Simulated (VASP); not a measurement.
# ZnHg (P1) in VASP: a series of runs

Aim: see how the results for ZnHg move with the level of theory and the settings. Levels: r2SCAN, revPBE. Tasks: single point.

Everything below comes from runs of VASP 6.6.1. Logs are shortened: lines on timing, memory, paths and dates and some standing lists are left out, and cuts for length are marked.

## Step 1: The cell of the first run

The typed cell holds 4 atoms: a = 3.998 Å, b = 4.081 Å, c = 6.039 Å, α = 88.91°, β = 88.49°, γ = 60.94°.

## Step 2: Single point, r2SCAN

File POSCAR:

```
ZnHg
1.0
    2.0075271800      3.4576257100      0.0510480000
   -2.0896321600      3.5050291400      0.0376859200
    0.0214045800      0.0820689100      6.0381375900
Zn Hg
2 2
Direct
    0.3306830000      0.3349980000      0.9984630000
    0.6601310000      0.6704250000      0.5039810000
    0.3381520000      0.3436890000      0.3864410000
    0.6678010000      0.6652040000      0.8845700000
```

File INCAR.step1:

```
SYSTEM = ZnHg
PREC     = Accurate       ! precision mode
ENCUT    = 520            ! plane-wave cutoff, eV
ISMEAR   = -1             ! smearing method
SIGMA    = 0.1            ! smearing width, eV
LREAL    = .False.        ! projectors in reciprocal space
LASPH    = .True.         ! aspherical terms in the spheres
NELM     = 100            ! most SCF steps
NBANDS   = 32             ! bands
GGA      = PE             ! functional
ALGO     = Normal         ! electronic algorithm
EDIFF    = 1E-4           ! SCF threshold, eV
LWAVE    = .True.         ! write WAVECAR
LCHARG   = .False.        ! write CHGCAR
```

File INCAR.step2:

```
SYSTEM = ZnHg
PREC     = Accurate       ! precision mode
ENCUT    = 520            ! plane-wave cutoff, eV
EDIFF    = 1E-7           ! SCF threshold, eV
ISMEAR   = -1             ! smearing method
SIGMA    = 0.1            ! smearing width, eV
LREAL    = .False.        ! projectors in reciprocal space
LASPH    = .True.         ! aspherical terms in the spheres
NELM     = 100            ! most SCF steps
ALGO     = Normal         ! electronic algorithm
ISIF     = 2              ! what is computed and relaxed
LWAVE    = .False.        ! write WAVECAR
LCHARG   = .True.         ! write CHGCAR
METAGGA  = R2SCAN         ! meta-GGA
LMIXTAU  = .True.       
LELF     = .True.         ! ELF
LVHAR    = .True.       
NBANDS   = 32             ! bands
ISTART   = 1
```

File KPOINTS:

```
Automatic mesh
0
Gamma
  5 5 3
  0 0.5 0.5
```

Potentials or basis: VASP PAW PBE potentials, release 64 (Zn, Hg).

Started as:

```console
> cat potpaw_PBE.64/Zn/POTCAR potpaw_PBE.64/Hg/POTCAR > POTCAR
> cp INCAR.step1 INCAR
> mpirun -np 1 vasp_std > vasp.out
> cp INCAR.step2 INCAR
> mpirun -np 1 vasp_std > vasp.out
```

OUTCAR:

```text
SYSTEM = ZnHg
   PREC = Accurate
   ENCUT = 520
   EDIFF = 1E-7
   ISMEAR = -1
   LREAL = .False.
   LASPH = .True.
   NELM = 100
   ISIF = 2
   METAGGA = R2SCAN
   ISTART = 1

 ion  position               nearest neighbor table
   1  0.331  0.335  0.998-   3 2.35   4 2.41   4 2.43   4 2.49
   2  0.660  0.670  0.504-   4 2.30   3 2.39   3 2.46   3 2.50
   3  0.338  0.344  0.386-   1 2.35   2 2.39   2 2.46   2 2.50   4 3.74   4 3.78   4 3.81   4 3.85
                             4 3.87
   4  0.668  0.665  0.885-   2 2.30   1 2.41   1 2.43   1 2.49   3 3.74   3 3.78   3 3.81   3 3.85
                             3 3.87

  Warning from LATTYP: Got some problem with cell dimensions!
  Tried to take original basis but could not verify dimensions!
  LATTYP: Found a triclinic cell.
 ALAT       =     3.9984930695
 B/A-ratio  =     1.0247498925
 C/A-ratio  =     1.5102522687
 COS(alpha) =     0.0066478107
 COS(beta)  =     0.0262972372
 COS(gamma) =     0.4920722247

  Lattice vectors:

 A1 = (  -2.0075271800,  -3.4576257100,  -0.0510480000)
 A2 = (  -4.0971593400,   0.0474034300,  -0.0133620800)
 A3 = (  -0.0214045800,  -0.0820689100,  -6.0381375900)

Analysis of symmetry for initial positions (statically):
=====================================================================
 Subroutine PRICEL returns:
 Original cell was already a primitive cell.

 Routine SETGRP: Setting up the symmetry group for a
 triclinic supercell.

 Subroutine GETGRP returns: Found  1 space group operations
 (whereof  1 operations were pure point group operations)
 out of a pool of  2 trial point group operations.

The static configuration has the point symmetry C_1 .

Analysis of symmetry for dynamics (positions and initial velocities):
=====================================================================
 Subroutine PRICEL returns:
 Original cell was already a primitive cell.

 Routine SETGRP: Setting up the symmetry group for a
 triclinic supercell.

 Subroutine GETGRP returns: Found  1 space group operations
 (whereof  1 operations were pure point group operations)
 out of a pool of  2 trial point group operations.

The dynamic configuration has the point symmetry C_1 .

 Subroutine INISYM returns: Found  1 space group operations
 (whereof  1 operations are pure point group operations),
 and found     1 'primitive' translations

----------------------------------------------------------------------------------------

                                     Primitive cell

  volume of cell :      86.0975

  direct lattice vectors                    reciprocal lattice vectors
     2.007527180  3.457625710  0.051048000     0.245776533  0.146558111 -0.002863235
    -2.089632160  3.505029140  0.037685920    -0.242439329  0.140777917 -0.001053997
     0.021404580  0.082068910  6.038137590    -0.000564719 -0.002117680  0.165644765

  length of vectors
     3.998493070  4.080834726  6.038733230     0.286170547  0.280350425  0.165659264

  position of ions in fractional coordinates (direct lattice)
     0.330683000  0.334998000  0.998463000
     0.660131000  0.670425000  0.503981000
     0.338152000  0.343689000  0.386441000
     0.667801000  0.665204000  0.884570000

  ion indices of the primitive-cell ions
   primitive index   ion index
                 1           1
                 2           2
                 3           3
                 4           4

----------------------------------------------------------------------------------------

 KPOINTS: Automatic mesh

Automatic generation of k-mesh.
 Grid dimensions read from file:
 generate k-points for:    5    5    3

 Generating k-lattice:

  Cartesian coordinates                     Fractional coordinates (reciprocal lattice)
     0.049155307  0.029311622 -0.000572647     0.200000000  0.000000000  0.000000000
    -0.048487866  0.028155583 -0.000210799     0.000000000  0.200000000  0.000000000
    -0.000188240 -0.000705893  0.055214922     0.000000000  0.000000000  0.333333333

  Length of vectors
     0.057234109  0.056070085  0.055219755

  Shift w.r.t. Gamma in fractional coordinates (k-lattice)
     0.000000000  0.500000000  0.500000000

 Subroutine IBZKPT returns following result:
 ===========================================

 Found     38 irreducible k-points:

 Following reciprocal coordinates:
            Coordinates               Weight
 -0.000000  0.100000  0.166667      2.000000
  0.200000  0.100000  0.166667      2.000000
  0.400000  0.100000  0.166667      2.000000
 -0.400000  0.100000  0.166667      2.000000
 -0.200000  0.100000  0.166667      2.000000
  0.000000  0.300000  0.166667      2.000000
[... 16 lines left out ...]
  0.400000 -0.100000  0.166667      2.000000
 -0.400000 -0.100000  0.166667      2.000000
 [... further k-points ...]
   k-points           NKPTS =     38   k-points in BZ     NKDIM =     38   number of bands    NBANDS=     32
   number of dos      NEDOS =    301   number of ions     NIONS =      4
   total plane-waves  NPLWV =  43200
   dimension x,y,z NGX =    30 NGY =   30 NGZ =   48
   dimension x,y,z NGXF=    60 NGYF=   60 NGZF=   96
   ions per type =               2   2
   NGX,Y,Z   is equivalent  to a cutoff of  12.47, 12.22, 13.21 a.u.
   NGXF,Y,Z  is equivalent  to a cutoff of  24.95, 24.44, 26.43 a.u.
 SYSTEM =  ZnHg
   PREC   = accura    normal or accurate (medium, high low for compatibility)
   ISTART =      1    job   : 0-new  1-cont  2-samecut
   ICHARG =      0    charge: 1-file 2-atom 10-const
   ISPIN  =      1    spin polarized calculation?
   LNONCOLLINEAR =      F non collinear calculations
   LSORBIT =      F    spin-orbit coupling
   LASPH  =      T    aspherical Exc in radial PAW
   ENCUT  =  520.0 eV  38.22 Ry    6.18 a.u.   7.43  7.59 11.23*2*pi/ulx,y,z
   NELM   =    100;   NELMIN=  2; NELMDL=  0     # of ELM steps
   EDIFF  = 0.1E-06   stopping-criterion for ELM
   LREAL  =      F    real-space projection
   EDIFFG = 0.1E-05   stopping-criterion for IOM
   NSW    =      0    number of steps for IOM
   IBRION =     -1    ionic relax: 0-MD 1-quasi-New 2-CG
   NFREE  =      0    steps in history (QN), initial steepest desc. (CG)
   ISIF   =      2    stress and relaxation
   ISYM   =      2    0-nonsym 1-usesym 2-fastsym
   POTIM  = 0.5000    time-step for ionic-motion
   TEBEG  =    0.0;   TEEND  =   0.0 temperature during run
   PSTRESS=    0.0 pullay stress
   NELECT =      48.0000    total number of electrons
   NUPDOWN=      -1.0000    fix difference up-down
   EMIN   =  10.00;   EMAX   =-10.00  energy-range for DOS
   EFERMI =   0.00;   METHOD = LEGACY
   ISMEAR =    -1;   SIGMA  =   0.10  broadening in eV -4-tet -1-fermi 0-gaus
   EFERMI_NEDOS =   21; number of points for ismear=-14 and -15
   IALGO  =     38    algorithm
   IMIX   =      4    mixing-type and parameters
     AMIX     =   0.40;   BMIX     =  1.00
     AMIX_MAG =   1.60;   BMIX_MAG =  1.00
  volume/ion in A,a.u.               =      21.52       145.25
  Fermi-wavevector in a.u.,A,eV,Ry     =   1.347385  2.546188 24.700641  1.815446
  Thomas-Fermi vector in A             =   2.475140
   LORBIT       =      0    0 simple, 1 ext, 2 COOP (PROOUT), +10 PAW based schemes
   METAGGA = R2SCAN    functional components
   LHFCALC =     F    Hartree Fock is set to
   AEXX    =    0.0000 exact exchange contribution
   IVDW    =     0    specifies the selected vdW correction
   LEPSILON=     F    determine dielectric tensor
   LRPA    =     F    only Hartree local field effects (RPA)
 non-spin polarized calculation
  energy-cutoff  :      520.00
  volume of cell :       86.10
 maximum number of plane-waves:      2340
 NGX is ok and might be reduce to    30
   NGX = 15   NGY = 15   NGZ = 23

 number of electron      48.0000006 magnetization

 Free energy of the ion-electron system (eV)
  ---------------------------------------------------
  ext. energy  EPLUGINS =         0.00000000
  ---------------------------------------------------
  free energy    TOTEN  =      -113.90888993 eV

  energy without entropy =     -113.84910421  energy(sigma->0) =     -113.87899707

 E-fermi :   2.2209     XC(G=0): -11.0782

 val. band max:        2.1756645611   @ k =  -0.2000   0.1000   0.1667
 cond. band min:       2.2785279822   @ k =   0.4000   0.3000   0.1667
 fundamental gap:      0.1028634211
 Fermi energy:         2.2209318821

 k-point     1 :      -0.0000    0.1000    0.1667
  band No.  band energies     occupation
      1      -7.4983      2.00000
      2      -7.1598      2.00000
      3      -7.0545      2.00000
      4      -6.9229      2.00000
      5      -6.8407      2.00000
      6      -6.7731      2.00000
[... 24 lines left out ...]
     31      10.6395      0.00000
     32      11.2006      0.00000

 k-point     2 :       0.2000    0.1000    0.1667
  band No.  band energies     occupation
      1      -7.3677      2.00000
      2      -7.1250      2.00000
      3      -7.0421      2.00000
      4      -6.9617      2.00000
      5      -6.8780      2.00000
      6      -6.7083      2.00000
[... 24 lines left out ...]
     31      11.3200      0.00000
     32      11.6280      0.00000

 k-point     3 :       0.4000    0.1000    0.1667
  band No.  band energies     occupation
      1      -7.2831      2.00000
      2      -7.1386      2.00000
      3      -6.9911      2.00000
      4      -6.9321      2.00000
      5      -6.8759      2.00000
      6      -6.7031      2.00000
[... 24 lines left out ...]
     31      11.4604      0.00000
     32      12.2785      0.00000

 k-point     4 :      -0.4000    0.1000    0.1667
  band No.  band energies     occupation
      1      -7.2752      2.00000
      2      -7.1443      2.00000
      3      -7.0158      2.00000
      4      -6.9477      2.00000
      5      -6.8129      2.00000
      6      -6.7609      2.00000
[... 24 lines left out ...]
     31      11.4707      0.00000
     32      12.8626      0.00000

 k-point     5 :      -0.2000    0.1000    0.1667
  band No.  band energies     occupation
      1      -7.2897      2.00000
      2      -7.1138      2.00000
      3      -7.0632      2.00000
      4      -6.9487      2.00000
      5      -6.8426      2.00000
      6      -6.7300      2.00000
[... 584 lines left out ...]
     31      10.6221      0.00000
     32      11.1957      0.00000

 k-point    22 :       0.2000   -0.1000    0.1667
  band No.  band energies     occupation
      1      -7.2925      2.00000
      2      -7.1241      2.00000
      3      -7.0459      2.00000
      4      -6.9309      2.00000
      5      -6.8602      2.00000
      6      -6.7365      2.00000
[... 24 lines left out ...]
     31      11.0528      0.00000
     32      11.7710      0.00000

 k-point    23 :       0.4000   -0.1000    0.1667
  band No.  band energies     occupation
      1      -7.2763      2.00000
      2      -7.1414      2.00000
      3      -7.0198      2.00000
      4      -6.9547      2.00000
      5      -6.8141      2.00000
      6      -6.7432      2.00000
[... 24 lines left out ...]
     31      11.1586      0.00000
     32      13.0874      0.00000

 k-point    24 :      -0.4000   -0.1000    0.1667
  band No.  band energies     occupation
      1      -7.2749      2.00000
      2      -7.1487      2.00000
      3      -7.0087      2.00000
      4      -6.9297      2.00000
      5      -6.8665      2.00000
      6      -6.6692      2.00000
[... 24 lines left out ...]
     31      11.1662      0.00000
     32      12.0261      0.00000

 [... further k-points ...]
[... 5 lines left out ...]
  --------------------------------------------------------------------------------------
  -------------------------------------------------------------------------------------
  Total        6.9453456      9.5485364     13.6801336      0.5828879      0.7491187      0.3010994
  in kB      129.2449818    177.6874014    254.5717270     10.8468801     13.9402464      5.6031174
  external PRESSURE =     187.1680367 kB  Pullay stress =       0.0000000 kB

 VOLUME and BASIS-vectors are now :
 -----------------------------------------------------------------------------
  energy-cutoff  :      520.00
  volume of cell :       86.10
      direct lattice vectors                 reciprocal lattice vectors
     2.007527180  3.457625710  0.051048000     0.245776533  0.146558111 -0.002863235
    -2.089632160  3.505029140  0.037685920    -0.242439329  0.140777917 -0.001053997
     0.021404580  0.082068910  6.038137590    -0.000564719 -0.002117680  0.165644765

 POSITION                                       TOTAL-FORCE (eV/Angst)
 -----------------------------------------------------------------------------------
     -0.01480      2.39950      6.05836         0.440047     -0.594231     -1.163507
     -0.06492      4.67371      3.10207        -0.374999      0.639610     -1.767508
     -0.03106      2.40556      2.36360         0.368817     -0.621672      1.145007
     -0.03047      4.71316      5.40031        -0.433865      0.576293      1.786007
 -----------------------------------------------------------------------------------
    total drift:                                0.016607     -0.014834     -0.006236

  FREE ENERGIE OF THE ION-ELECTRON SYSTEM (eV)
  ---------------------------------------------------
  free  energy   TOTEN  =      -113.9088899320 eV

  energy  without entropy=     -113.8491042124  energy(sigma->0) =     -113.87899707
```

Wall time 4.1 min (1 thread of Intel Xeon Platinum 8559C (Emerald Rapids), shared host); peak memory 0.27 GiB.

What came out:

```yaml
Free_energy: -113.9089 eV
Pressure: 18.7 GPa
Largest_force: 1.926 eV/Å
Band_gap_on_the_k_mesh: zero (bands 24 and 25 overlap by 3.74 eV)
```

Forces in eV/Å, atoms in the order of the input:
```
Zn   0.440 -0.594 -1.164
Zn  -0.375  0.640 -1.768
Hg   0.369 -0.622  1.145
Hg  -0.434  0.576  1.786
```

Caveat: the cell stands under pressure; the PAW data sets were made with another functional, which shifts forces and pressure a little; spin-orbit coupling is left out, which moves the levels of the heavy elements.

## Step 3: Single point, revPBE

File INCAR:

```
SYSTEM = ZnHg
PREC = Accurate ; ENCUT = 520
EDIFF = 1E-6 ; ISMEAR = -1
SIGMA = 0.1 ; LREAL = .False.
LASPH = .True. ; NELM = 100
ALGO = Fast ; ISIF = 2
LWAVE = .False. ; LCHARG = .False.
GGA = RE ; NBANDS = 32
```

KPOINTS is that of step 2.

POSCAR is that of step 2.

Potentials or basis: VASP PAW PBE potentials, release 64 (Zn, Hg).

Started as:

```console
> cat potpaw_PBE.64/Zn/POTCAR potpaw_PBE.64/Hg/POTCAR > POTCAR
> mpirun -np 1 vasp_std > vasp.out
```

Wall time 69 s (1 thread of Intel Xeon Platinum 8559C (Emerald Rapids), shared host); peak memory 0.25 GiB.

It converged, with:

```yaml
Free_energy: 1.7727 eV
Pressure: 23.6 GPa
Largest_force: 2.031 eV/Å
Band_gap_on_the_k_mesh: zero (bands 24 and 25 overlap by 3.61 eV)
```

Forces on the atoms (eV/Å):
```
Zn   0.457 -0.623 -1.248
Zn  -0.399  0.670 -1.858
Hg   0.386 -0.647  1.217
Hg  -0.444  0.600  1.889
```

Stress tensor (GPa, compression positive):
```
17.64  1.14  0.58
 1.14 22.74  1.49
 0.58  1.49 30.40
```

Levels at points of the mesh, in eV from the Fermi level:
```tsv
k point	band 20	band 21	band 22	band 23	band 24	band 25	band 26	band 27	band 28	band 29
(0.00, 0.50, 0.50)	-6.59	-4.89	-4.85	-3.32	-3.25	2.29	2.38	3.36	3.48	5.90
```

Caveat: the cell stands under pressure; the PAW data sets were made with another functional, which shifts forces and pressure a little; spin-orbit coupling is left out, which moves the levels of the heavy elements.
